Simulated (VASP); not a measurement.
**CsI: single point with PBE**

Crystal: CsI.

```
CELL_PARAMETERS angstrom
0.00000 3.90508 3.90508
3.90508 0.00000 3.90508
3.90508 3.90508 0.00000
ATOMIC_POSITIONS crystal
Cs 0.00000 0.00000 0.00000
I 0.51090 0.47872 0.50908
```

- Program: VASP 6.6.1
- Task: single point
- Functional: PBE
- Potentials or basis: VASP PAW PBE potentials, release 64 (Cs_sv, I)
- Cutoff: 500 eV
- k mesh: 6 × 6 × 6
- Occupations: gaussian, width 0.05 eV
- Spin: no spin polarisation
- Dipole correction: no
- Further INCAR settings: ALGO = Normal; EDIFF = 1e-06; NBANDS = 15

```
Pressure               : 0.2 GPa
Largest force          : 0.078 eV/Å
Band gap on the k mesh : 3.90 eV
```

Forces on the atoms (eV/Å):
```
Cs  -0.037  0.061 -0.031
I    0.037 -0.061  0.031
```

Levels at points of the mesh, in eV from the valence-band top:
| k point | band 4 | band 5 | band 6 | band 7 | band 8 | band 9 | band 10 | band 11 | band 12 | band 13 |
| --- | --- | --- | --- | --- | --- | --- | --- | --- | --- | --- |
| (0.00, 0.00, 0.00) | -6.75 | -6.75 | 0.00 | 0.00 | 0.00 | 3.90 | 5.67 | 5.67 | 5.68 | 6.22 |
| (0.50, 0.00, 0.00) | -6.76 | -6.71 | -0.77 | -0.33 | -0.32 | 5.86 | 6.34 | 7.33 | 7.35 | 8.20 |
| (0.00, 0.50, 0.00) | -6.76 | -6.71 | -0.77 | -0.33 | -0.33 | 5.86 | 6.35 | 7.34 | 7.35 | 8.22 |
| (0.00, 0.00, 0.50) | -6.76 | -6.71 | -0.77 | -0.32 | -0.32 | 5.86 | 6.33 | 7.33 | 7.34 | 8.20 |
| (0.50, 0.50, 0.50) | -6.76 | -6.71 | -0.77 | -0.32 | -0.32 | 5.86 | 6.33 | 7.34 | 7.34 | 8.21 |
| (0.50, 0.50, 0.00) | -6.82 | -6.82 | -0.29 | -0.10 | -0.10 | 4.49 | 5.87 | 6.98 | 7.33 | 7.90 |
| (0.00, 0.50, 0.50) | -6.82 | -6.82 | -0.29 | -0.10 | -0.10 | 4.49 | 5.87 | 6.98 | 7.32 | 7.90 |
| (0.50, 0.00, 0.50) | -6.82 | -6.82 | -0.29 | -0.10 | -0.10 | 4.49 | 5.87 | 6.98 | 7.29 | 7.94 |

Wall time 2.9 min on 1 thread of Intel Xeon 8259CL, on a shared host, peak memory 0.37 GiB.

Caveat: spin-orbit coupling is left out, which moves the levels of the heavy elements.
